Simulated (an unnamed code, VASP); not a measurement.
AlRuN: VASP beside the unnamed code

```
Al Ru N
1.0
     4.26237    0.00000   -0.00042
     0.00000    3.10157    0.00000
    -0.06096    0.00000    5.54432
Al Ru N
2 2 2
Direct
  0.73683 0.50000 0.66416
  0.64311 0.00000 0.16308
  0.24350 0.00000 0.79502
  0.23740 0.50000 0.37454
  0.75314 0.00000 0.84207
  0.75170 0.50000 0.32780
```

Change from the starting cell: the structure that the rattled cell fell into.

Alike in both runs: functional PBE; k mesh 8 × 10 × 6; occupations gaussian, width 0.1 eV; no spin polarisation.

The unnamed code relaxed the structure, and its values are those at the end. VASP's run is a single point on that final structure, the one shown.

|  | VASP | unnamed code |
| --- | --- | --- |
| version | VASP 6.6.1 | unnamed code |
| potentials or method | VASP PAW PBE potentials, release 64 (Al, Ru_pv, N) | scalar-relativistic, plane waves, PAW |
| plane-wave cutoff (eV) | 520 | 420 |
| valence electrons in the cell | 44 | 48 |

|  | VASP | unnamed code | unnamed code less VASP |
| --- | --- | --- | --- |
| gap on the k mesh at the Fermi level (eV) | none | none | - |
| pressure (GPa) | -0.1 | 0.0 | +0.12 |
| rms of the force components (eV/Å) | 0.006 | 0.002 | -0.0041 |

A gap of «none» marks a metal or a gap that the smearing closes. VASP's potentials hold 44 valence electrons a cell and the unnamed code's 48, so a difference there can come from the potentials and not from the codes.

Time and hardware:

- unnamed code: 76 s of wall time on 1 thread of an Intel Xeon 6975P-C (Granite Rapids), started by `dft run input.yaml --threads 1 --pin off --max-ram 2560MiB --backend cpu --events-out ev --progress --plain --runs-dir out`.

Each run was timed once on a shared host, so it is rough. The unnamed code's time covers its whole relaxation, of 5 steps. The unnamed code was a development build.
